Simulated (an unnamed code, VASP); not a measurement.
# Sn4Pd: VASP beside the unnamed code

File INCAR:

```
ALGO = Fast
EDIFF = 1E-7
EDIFFG = -0.003
ENCUT = 600
GGA = CA
IBRION = 2
ISIF = 3
ISMEAR = 0
KPAR = 4
LASPH = T
LCHARG = F
LREAL = F
LWAVE = F
NELM = 100
NSW = 80
PREC = Accurate
SIGMA = 0.1
```

File KPOINTS:

```
k-points
0
Gamma
  8 8 8
```

File POSCAR:

```
Sn4Pd
1.0
    3.2208500000     -5.7226000000      0.0000000000
    3.2208500000      5.7226000000      0.0000000000
    0.0000000000      0.0000000000      6.3886000000
Sn Pd
8 2
Direct
    0.9579200000      0.7045400000      0.8301000000
    0.0420800000      0.2954600000      0.8301000000
    0.7045400000      0.9579200000      0.1699000000
    0.2954600000      0.0420800000      0.1699000000
    0.5420800000      0.7954600000      0.6699000000
    0.4579200000      0.2045400000      0.6699000000
    0.7954600000      0.5420800000      0.3301000000
    0.2045400000      0.4579200000      0.3301000000
    0.5000000000      0.5000000000      0.0000000000
    0.0000000000      0.0000000000      0.5000000000
```

Input for the unnamed code:

```yaml
crystal:
  lattice:
    - [3.22085, -5.7226, 0.0]
    - [3.22085, 5.7226, 0.0]
    - [0.0, 0.0, 6.3886]
  atoms:
    - { symbol: Sn, position: [0.95792, 0.70454, 0.8301] }
    - { symbol: Sn, position: [0.04208, 0.29546, 0.8301] }
    - { symbol: Sn, position: [0.70454, 0.95792, 0.1699] }
    - { symbol: Sn, position: [0.29546, 0.04208, 0.1699] }
    - { symbol: Sn, position: [0.54208, 0.79546, 0.6699] }
    - { symbol: Sn, position: [0.45792, 0.20454, 0.6699] }
    - { symbol: Sn, position: [0.79546, 0.54208, 0.3301] }
    - { symbol: Sn, position: [0.20454, 0.45792, 0.3301] }
    - { symbol: Pd, position: [0.5, 0.5, 0.0] }
    - { symbol: Pd, position: [0.0, 0.0, 0.5] }
scf:
  occupations: { method: gaussian, width: 0.1 }
output:
  forces: true
  stress: true
  eigenvalues: true
  write_density: true
  write_potential: true
  elf: true
  volumetric_format: npy
kpoints:
  mp_grid: { grid: [8, 8, 8] }
hamiltonian:
  xc: lda
relax:
  f_tol: 0.003
  max_steps: 60
  cell: { stress_tol: 0.02 }
```

Alike in both runs: task relaxation of cell and atoms; functional LDA; k mesh 8 × 8 × 8; occupations gaussian, width 0.1 eV; no spin polarisation.

|  | VASP | unnamed code |
| --- | --- | --- |
| version | VASP 6.6.1 | unnamed code |
| potentials or method | VASP PAW LDA potentials, release 64 (Sn_d, Pd) | scalar-relativistic, plane waves, PAW |
| plane-wave cutoff (eV) | 600 | 420 |
| valence electrons in the cell | 132 | 148 |

|  | VASP | unnamed code | unnamed code less VASP |
| --- | --- | --- | --- |
| gap on the k mesh at the Fermi level, each at its own relaxed structure (eV) | none | none | - |
| relaxed volume (Å³/atom) | 22.95 | 22.91 | -0.039 |
| relaxed length of the cell vector where the two differ most in proportion (Å) | 6.510 | 6.505 | -0.0043 |

LDA's correlation is that of Perdew and Zunger in VASP and of Perdew and Wang (1992) in the unnamed code. A gap of «none» marks a metal or a gap that the smearing closes. VASP's potentials hold 132 valence electrons a cell and the unnamed code's 148, so a difference there can come from the potentials and not from the codes.

How long it took:

- unnamed code: 125 s of wall time on 8 threads of an Intel Xeon Platinum 8259CL (Skylake/Cascade Lake), started by `dft run input.yaml --threads 8 --pin off --max-ram 24576MiB --backend cpu --events-out ev --progress --plain --runs-dir out`.

Each time is that of a single run on a shared host, so it is rough. The unnamed code's time covers its whole relaxation, of 6 steps. The unnamed code was a development build. These times show the scale of the cost.
